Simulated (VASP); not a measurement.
Set up this calculation in VASP 6.6.1, as the native input.

```
Task                   : single point
Functional             : LDA
Potentials or basis    : VASP PAW LDA potentials, release 64 (Nb_sv, Pd)
Cutoff                 : 520 eV
k mesh                 : 11 × 11 × 11
Occupations            : fermi-dirac, width 0.1 eV
Spin                   : no spin polarisation
Dipole correction      : no
Further INCAR settings : ALGO = Normal; EDIFF = 1e-06; NBANDS = 25
```

The structure of Nb2Pd lies in POSCAR:

```
Nb2Pd
1.0
    0.0000000000      2.1828685679      6.6521455645
    1.8499053275      0.0000000000      6.6521455645
    1.8499053275      2.1828685679      0.0000000000
Nb Pd
2 1
Direct
    0.3376730000      0.3376730000      0.6623270000
    0.6623270000      0.6623270000      0.3376730000
    0.0000000000      0.0000000000      0.0000000000
```

These files were run (other wordings do the same):

INCAR

```
ALGO     = Normal         # electronic algorithm
EDIFF    = 1E-6           # SCF threshold, eV
ENCUT    = 520            # plane-wave cutoff, eV
GGA      = CA             # functional
ISIF     = 2              # what is computed and relaxed
ISMEAR   = -1             # smearing method
LASPH    = True           # aspherical terms in the spheres
LCHARG   = True           # write CHGCAR
LELF     = True           # ELF
LREAL    = False          # projectors in reciprocal space
LVHAR    = True         
LWAVE    = False          # write WAVECAR
NBANDS   = 25             # bands
NELM     = 80             # most SCF steps
PREC     = Accurate       # precision mode
SIGMA    = 0.1            # smearing width, eV
```

KPOINTS

```
k-points
0
Gamma
  11 11 11
```

Potentials or basis: VASP PAW LDA potentials, release 64 (Nb_sv, Pd).

Launch:

```sh
$ cat potpaw_LDA.64/Nb_sv/POTCAR potpaw_LDA.64/Pd/POTCAR > POTCAR
$ mpirun -np 1 vasp_std > vasp.out
```

Results of the run:

| Property | Result |
| --- | --- |
| Pressure | -18.6 GPa |
| Band gap on the k mesh | zero (bands 18 and 19 overlap by 1.75 eV) |

Caveat: the cell stands under tension.

It took 7.1 min on 1 thread of Intel Xeon 8481C, with other jobs on the host, peak memory 0.41 GiB.
